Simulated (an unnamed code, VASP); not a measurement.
## W2C in VASP and in the unnamed code

File INCAR:

```
SYSTEM = W2C
PREC = Accurate
ENCUT = 600
EDIFF = 1E-7
ISMEAR = 0
SIGMA = 0.1
LREAL = .False.
LASPH = .True.
NELM = 120
ALGO = Normal
ISIF = 3
LWAVE = .False.
LCHARG = .False.
GGA = PS
IBRION = 2
NSW = 80
EDIFFG = -0.015
GGA_COMPAT = .False.
NELMIN = 4
KPAR = 4
```

Contents of KPOINTS:

```
Automatic mesh
0
Gamma
  8 12 12
  0 0 0
```

POSCAR

```
W2C
1.0
    0.0000000000      0.0000000000      4.6448209619
    4.5510354290      2.6275415300      0.0000000000
   -4.5510354290      2.6275415300      0.0000000000
W C
6 3
Direct
    0.2540459028      0.3333333333      0.3333333333
    0.2540459028      0.6666666667      0.0000000000
    0.2540459028      0.0000000000      0.6666666667
    0.7459540972      0.3333333333      1.0000000000
    0.7459540972      0.6666666667      0.6666666667
    0.7459540972      0.0000000000      0.3333333333
    0.0000000000      0.6666666667      0.3333333333
    0.0000000000      0.0000000000      0.0000000000
    0.0000000000      0.3333333333      0.6666666667
```

Input for the unnamed code:

```yaml
crystal:
  lattice:
    - [0.0, 0.0, 4.6448209619]
    - [4.551035429, 2.62754153, 0.0]
    - [-4.551035429, 2.62754153, 0.0]
  atoms:
    - { symbol: W, position: [0.2540459028, 0.3333333333, 0.3333333333] }
    - { symbol: W, position: [0.2540459028, 0.6666666667, 0.0] }
    - { symbol: W, position: [0.2540459028, 0.0, 0.6666666667] }
    - { symbol: W, position: [0.7459540972, 0.3333333333, 1.0] }
    - { symbol: W, position: [0.7459540972, 0.6666666667, 0.6666666667] }
    - { symbol: W, position: [0.7459540972, 0.0, 0.3333333333] }
    - { symbol: C, position: [0.0, 0.6666666667, 0.3333333333] }
    - { symbol: C, position: [0.0, 0.0, 0.0] }
    - { symbol: C, position: [0.0, 0.3333333333, 0.6666666667] }
basis:
  ecutwfc: 420
kpoints:
  mp_grid: { grid: [8, 12, 12] }
hamiltonian:
  xc: pbesol
scf:
  occupations: { method: gaussian, width: 0.1 }
output:
  forces: true
  stress: true
  eigenvalues: true
relax:
  adjacent_minimum: "off"
  f_tol: 0.015
  max_steps: 60
  cell: { stress_tol: 0.15 }
```

Alike in both runs: task relaxation of cell and atoms; functional PBEsol; k mesh 8 × 12 × 12; occupations gaussian, width 0.1 eV; no spin polarisation.

```csv
,VASP,unnamed code
version,VASP 6.6.1,unnamed code
potentials or method,"VASP PAW PBE potentials, release 64 (W_sv, C)","scalar-relativistic, plane waves, PAW"
plane-wave cutoff (eV),600,420
valence electrons in the cell,96,96
```

VASP gave:

| Quantity | Value |
| --- | --- |
| gap on the k mesh at the Fermi level, each at its own relaxed structure (eV) | none |
| relaxed volume (Å³/atom) | 12.37 |
| relaxed length of the cell vector where the two differ most in proportion (Å) | 5.260 |

Question: What did the unnamed code give for the same quantities?

Answer: gap on the k mesh at the Fermi level, each at its own relaxed structure (eV): none; relaxed volume (Å³/atom): 12.34; relaxed length of the cell vector where the two differ most in proportion (Å): 5.256.

VASP's potentials were made for PBE, not for PBEsol. A gap of «none» marks a metal or a gap that the smearing closes.

Spin-orbit coupling is off throughout.

Time and hardware:

- unnamed code: 86 s of wall time on 2 threads of an Arm Neoverse V2, started by `dft run input.yaml --threads 2 --pin off --max-ram 5120MiB --backend cpu --events-out ev --progress --plain --runs-dir out`.

Each time is that of a single run on a shared host, so it is rough. The unnamed code's time covers its whole relaxation, of 4 steps. The unnamed code was a development build. These times show the scale of the cost.
